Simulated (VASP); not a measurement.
# W in VASP: single point with PBE

Aim: the single point of W with PBE.

All numbers are computed with VASP 6.6.1; they aren't measurements. Logs are shortened: lines on timing, memory, paths and dates and some standing lists are left out, and cuts for length are marked.

## 1. The cell of the first run

The cell holds a slab with vacuum, 3 atoms: a = 4.502 Å, b = 4.502 Å, c = 17.838 Å, α = 90.00°, β = 90.00°, γ = 120.00°.

## 2. Single point, PBE

INCAR

```
PREC = Accurate ; ENCUT = 400
EDIFF = 1E-6 ; ISMEAR = -1
SIGMA = 0.08 ; LREAL = False
LASPH = True ; NELM = 120
ALGO = Normal ; ISIF = 2
LWAVE = False ; LCHARG = False
LDIPOL = True ; IDIPOL = 3
DIPOL = 0.5 0.5 0.500 ; GGA = PE
NBANDS = 28 ; EFIELD = -0.2
GGA_COMPAT = False ; NELMDL = -8
```

KPOINTS

```
Automatic mesh
0
Gamma
  9 9 1
```

POSCAR

```
W
1.0
    4.5020337158      0.0000000000      0.0000000000
   -2.2510168579      3.8988755666      0.0000000000
    0.0000000000      0.0000000000     17.8379000000
W
3
Direct
    0.1666666667      0.3333333333      0.4737015133
    0.5000000000      1.0000000000      0.4999998315
    0.8333333333      0.6666666667      0.5262986550
```

Potentials or basis: VASP PAW PBE potentials, release 64 (W_sv).

Run with:

```
$ cat potpaw_PBE.64/W_sv/POTCAR > POTCAR
$ mpirun -np 1 vasp_std > vasp.out
```

OUTCAR:

```text
PREC = Accurate
   ENCUT = 400
   EDIFF = 1E-6
   ISMEAR = -1
   LREAL = False
   LASPH = True
   NELM = 120
   ISIF = 2
   GGA = PE
   NELMDL = -8

 ion  position               nearest neighbor table
   1  0.167  0.333  0.474-   2 2.64   2 2.64   2 2.64   3 2.76   3 2.76   3 2.76
   2  0.500  0.000  0.500-   1 2.64   1 2.64   1 2.64   3 2.64   3 2.64   3 2.64
   3  0.833  0.667  0.526-   2 2.64   2 2.64   2 2.64   1 2.76   1 2.76   1 2.76

  LATTYP: Found a hexagonal cell.
 ALAT       =     4.5020337158
 C/A-ratio  =     3.9621871194

  Lattice vectors:

 A1 = (   4.5020337158,   0.0000000000,   0.0000000000)
 A2 = (  -2.2510168579,   3.8988755666,   0.0000000000)
 A3 = (   0.0000000000,   0.0000000000,  17.8379000000)

Analysis of symmetry for initial positions (statically):
=====================================================================
 Subroutine PRICEL returns:
 Original cell was already a primitive cell.

 Routine SETGRP: Setting up the symmetry group for a
 hexagonal supercell.

 Subroutine GETGRP returns: Found 12 space group operations
 (whereof  4 operations were pure point group operations)
 out of a pool of 24 trial point group operations.

The static configuration has the point symmetry C_2h.
 The point group associated with its full space group is D_3d.

Analysis of symmetry for dynamics (positions and initial velocities):
=====================================================================
 An external electric field (EFIELD) may reduce the allowed symmetry operations
 Subroutine PRICEL returns:
 Original cell was already a primitive cell.

 Routine SETGRP: Setting up the symmetry group for a
 hexagonal supercell.

 Subroutine GETGRP returns: Found  6 space group operations
 (whereof  2 operations were pure point group operations)
 out of a pool of 24 trial point group operations.

The dynamic configuration has the point symmetry C_1h.
 The point group associated with its full space group is C_3v.

 Subroutine INISYM returns: Found  6 space group operations
 (whereof  2 operations are pure point group operations),
 and found     1 'primitive' translations

----------------------------------------------------------------------------------------

                                     Primitive cell

  volume of cell :     313.1063

  direct lattice vectors                    reciprocal lattice vectors
     4.502033716  0.000000000  0.000000000     0.222121837  0.128242102  0.000000000
    -2.251016858  3.898875567  0.000000000     0.000000000  0.256484205  0.000000000
     0.000000000  0.000000000 17.837900000     0.000000000  0.000000000  0.056060411

  length of vectors
     4.502033716  4.502033716 17.837900000     0.256484205  0.256484205  0.056060411

  position of ions in fractional coordinates (direct lattice)
     0.166666667  0.333333333  0.473701513
     0.500000000  0.000000000  0.499999831
     0.833333333  0.666666667  0.526298655

  ion indices of the primitive-cell ions
   primitive index   ion index
                 1           1
                 2           2
                 3           3

----------------------------------------------------------------------------------------

 KPOINTS: Automatic mesh

Automatic generation of k-mesh.
 Grid dimensions read from file:
 generate k-points for:    9    9    1

 Generating k-lattice:

  Cartesian coordinates                     Fractional coordinates (reciprocal lattice)
     0.024680204  0.014249122  0.000000000     0.111111111 -0.000000000  0.000000000
     0.000000000  0.028498245  0.000000000     0.000000000  0.111111111  0.000000000
     0.000000000  0.000000000  0.056060411     0.000000000  0.000000000  1.000000000

  Length of vectors
     0.028498245  0.028498245  0.056060411

  Shift w.r.t. Gamma in fractional coordinates (k-lattice)
     0.000000000  0.000000000  0.000000000

 Subroutine IBZKPT returns following result:
 ===========================================

 Found     12 irreducible k-points:

 Following reciprocal coordinates:
            Coordinates               Weight
  0.000000  0.000000  0.000000      1.000000
  0.111111  0.000000  0.000000      6.000000
  0.222222  0.000000  0.000000      6.000000
  0.333333  0.000000  0.000000      6.000000
  0.444444  0.000000  0.000000      6.000000
  0.111111  0.111111  0.000000      6.000000
  0.222222  0.111111  0.000000     12.000000
  0.333333  0.111111  0.000000     12.000000
  0.444444  0.111111  0.000000      6.000000
  0.222222  0.222222  0.000000      6.000000
  0.333333  0.222222  0.000000     12.000000
  0.333333  0.333333  0.000000      2.000000
   k-points           NKPTS =     12   k-points in BZ     NKDIM =     12   number of bands    NBANDS=     28
   number of dos      NEDOS =    301   number of ions     NIONS =      3
   total plane-waves  NPLWV = 108000
   dimension x,y,z NGX =    30 NGY =   30 NGZ =  120
   dimension x,y,z NGXF=    60 NGYF=   60 NGZF=  240
   ions per type =               3
   NGX,Y,Z   is equivalent  to a cutoff of  11.08, 11.08, 11.18 a.u.
   NGXF,Y,Z  is equivalent  to a cutoff of  22.16, 22.16, 22.37 a.u.
 SYSTEM =  unknown system
   PREC   = accura    normal or accurate (medium, high low for compatibility)
   ISTART =      0    job   : 0-new  1-cont  2-samecut
   ICHARG =      2    charge: 1-file 2-atom 10-const
   ISPIN  =      1    spin polarized calculation?
   LNONCOLLINEAR =      F non collinear calculations
   LSORBIT =      F    spin-orbit coupling
   LASPH  =      T    aspherical Exc in radial PAW
   ENCUT  =  400.0 eV  29.40 Ry    5.42 a.u.   7.34  7.34 29.09*2*pi/ulx,y,z
   NELM   =    120;   NELMIN=  2; NELMDL= -8     # of ELM steps
   EDIFF  = 0.1E-05   stopping-criterion for ELM
   LREAL  =      F    real-space projection
   EDIFFG = 0.1E-04   stopping-criterion for IOM
   NSW    =      0    number of steps for IOM
   IBRION =     -1    ionic relax: 0-MD 1-quasi-New 2-CG
   NFREE  =      0    steps in history (QN), initial steepest desc. (CG)
   ISIF   =      2    stress and relaxation
   ISYM   =      2    0-nonsym 1-usesym 2-fastsym
   POTIM  = 0.5000    time-step for ionic-motion
   TEBEG  =    0.0;   TEEND  =   0.0 temperature during run
   PSTRESS=    0.0 pullay stress
   NELECT =      42.0000    total number of electrons
   NUPDOWN=      -1.0000    fix difference up-down
   EMIN   =  10.00;   EMAX   =-10.00  energy-range for DOS
   EFERMI =   0.00;   METHOD = LEGACY
   ISMEAR =    -1;   SIGMA  =   0.08  broadening in eV -4-tet -1-fermi 0-gaus
   EFERMI_NEDOS =   21; number of points for ismear=-14 and -15
   IALGO  =     38    algorithm
   IMIX   =      4    mixing-type and parameters
     AMIX     =   0.40;   BMIX     =  1.00
     AMIX_MAG =   1.60;   BMIX_MAG =  1.00
  volume/ion in A,a.u.               =     104.37       704.32
  Fermi-wavevector in a.u.,A,eV,Ry     =   0.838032  1.583651  9.555341  0.702298
  Thomas-Fermi vector in A             =   1.952020
   LORBIT       =      0    0 simple, 1 ext, 2 COOP (PROOUT), +10 PAW based schemes
   GGA     = PE    functional components
   LHFCALC =     F    Hartree Fock is set to
   AEXX    =    0.0000 exact exchange contribution
   IVDW    =     0    specifies the selected vdW correction
   LEPSILON=     F    determine dielectric tensor
   LRPA    =     F    only Hartree local field effects (RPA)
 non-spin polarized calculation
  energy-cutoff  :      400.00
  volume of cell :      313.11
 maximum number of plane-waves:      5741
 NGX is ok and might be reduce to    30

 dipolmoment           0.000000      0.000000      0.001999 electrons x Angstroem

 number of electron      42.0000016 magnetization

 dipolmoment           0.000000      0.000000     -0.083495 electrons x Angstroem

 Free energy of the ion-electron system (eV)
  ---------------------------------------------------
  ext. energy  EPLUGINS =         0.00000000
  ---------------------------------------------------
  free energy    TOTEN  =       -31.25559897 eV

  energy without entropy =      -31.20912358  energy(sigma->0) =      -31.23236128

 E-fermi :  -2.1079     XC(G=0):  -3.2145

 val. band max:       -2.1873141993   @ k =   0.3333   0.3333   0.0000
 cond. band min:      -1.9445310838   @ k =   0.2222   0.1111   0.0000
 fundamental gap:      0.2427831156
 Fermi energy:        -2.1079419401

 k-point     1 :       0.0000    0.0000    0.0000
  band No.  band energies     occupation
      1     -76.0730      2.00000
      2     -75.9770      2.00000
      3     -75.5142      2.00000
      4     -40.4096      2.00000
      5     -40.3864      2.00000
      6     -40.3860      2.00000
[... 20 lines left out ...]
     27      -0.2418      0.00000
     28       0.8588      0.00000

 k-point     2 :       0.1111    0.0000    0.0000
  band No.  band energies     occupation
      1     -76.0694      2.00000
      2     -75.9790      2.00000
      3     -75.5160      2.00000
      4     -40.5232      2.00000
      5     -40.5161      2.00000
      6     -40.4107      2.00000
[... 20 lines left out ...]
     27       0.0305      0.00000
     28       0.8389      0.00000

 k-point     3 :       0.2222    0.0000    0.0000
  band No.  band energies     occupation
      1     -76.0593      2.00000
      2     -75.9849      2.00000
      3     -75.5205      2.00000
      4     -40.6446      2.00000
      5     -40.5859      2.00000
      6     -40.4215      2.00000
[... 20 lines left out ...]
     27       0.5532      0.00000
     28       0.8003      0.00000

 k-point     4 :       0.3333    0.0000    0.0000
  band No.  band energies     occupation
      1     -76.0458      2.00000
      2     -75.9935      2.00000
      3     -75.5258      2.00000
      4     -40.7319      2.00000
      5     -40.5872      2.00000
      6     -40.4417      2.00000
[... 206 lines left out ...]
     27       0.8661      0.00000
     28       1.0562      0.00000

 k-point    11 :       0.3333    0.2222    0.0000
  band No.  band energies     occupation
      1     -76.0287      2.00000
      2     -76.0057      2.00000
      3     -75.5312      2.00000
      4     -40.6896      2.00000
      5     -40.5847      2.00000
      6     -40.4493      2.00000
[... 20 lines left out ...]
     27       0.8396      0.00000
     28       1.3194      0.00000

 k-point    12 :       0.3333    0.3333    0.0000
  band No.  band energies     occupation
      1     -76.0237      2.00000
      2     -76.0097      2.00000
      3     -75.5322      2.00000
      4     -40.6254      2.00000
      5     -40.6213      2.00000
      6     -40.4355      2.00000
[... 20 lines left out ...]
     27       0.2828      0.00000
     28       1.4219      0.00000

------------------------ aborting loop because EDIFF is reached ----------------------------------------

 vacuum level on the upper side and lower side of the slab       (xc-potential included)         1.303        -1.388

  FORCE on cell =-STRESS in cart. coord.  units (eV):
  Direction    XX          YY          ZZ          XY          YZ          ZX
  --------------------------------------------------------------------------------------
  -------------------------------------------------------------------------------------
  Total       -4.8495277     -4.8495277     -0.0276280      0.0000000      0.0000000      0.0000000
  in kB      -24.8152228    -24.8152228     -0.1413734      0.0000000      0.0000000      0.0000000
  external PRESSURE =     -16.5906063 kB  Pullay stress =       0.0000000 kB

 VOLUME and BASIS-vectors are now :
 -----------------------------------------------------------------------------
  energy-cutoff  :      400.00
  volume of cell :      313.11
      direct lattice vectors                 reciprocal lattice vectors
     4.502033716  0.000000000  0.000000000     0.222121837  0.128242102  0.000000000
    -2.251016858  3.898875567  0.000000000     0.000000000  0.256484205  0.000000000
     0.000000000  0.000000000 17.837900000     0.000000000  0.000000000  0.056060411

 POSITION                                       TOTAL-FORCE (eV/Angst)
 -----------------------------------------------------------------------------------
      0.00000      1.29963      8.44984         0.000000     -0.000000     -0.007480
      2.25102      0.00000      8.91895        -0.000000      0.000000     -0.038935
      2.25102      2.59925      9.38806        -0.000000      0.000000      0.046415
 -----------------------------------------------------------------------------------
    total drift:                               -0.000000      0.000000     -0.000043

  FREE ENERGIE OF THE ION-ELECTRON SYSTEM (eV)
  ---------------------------------------------------
  free  energy   TOTEN  =       -31.2555989737 eV

  energy  without entropy=      -31.2091235805  energy(sigma->0) =      -31.23236128

 vacuum level on the upper side and lower side of the slab         3.732         1.143
```

It took 2.5 min on 1 thread of Intel Xeon (Emerald Rapids), shared host; peak memory 0.31 GiB.

What came out:

| Item | Value |
| --- | --- |
| Free energy | -31.2556 eV |
| Largest force | 0.046 eV/Å |

Forces in eV/Å, atoms in the order of the input:
```
W    0.000  0.000 -0.007
W    0.000  0.000 -0.039
W    0.000  0.000  0.046
```

Caveat: spin-orbit coupling is left out, which moves the levels of the heavy elements.
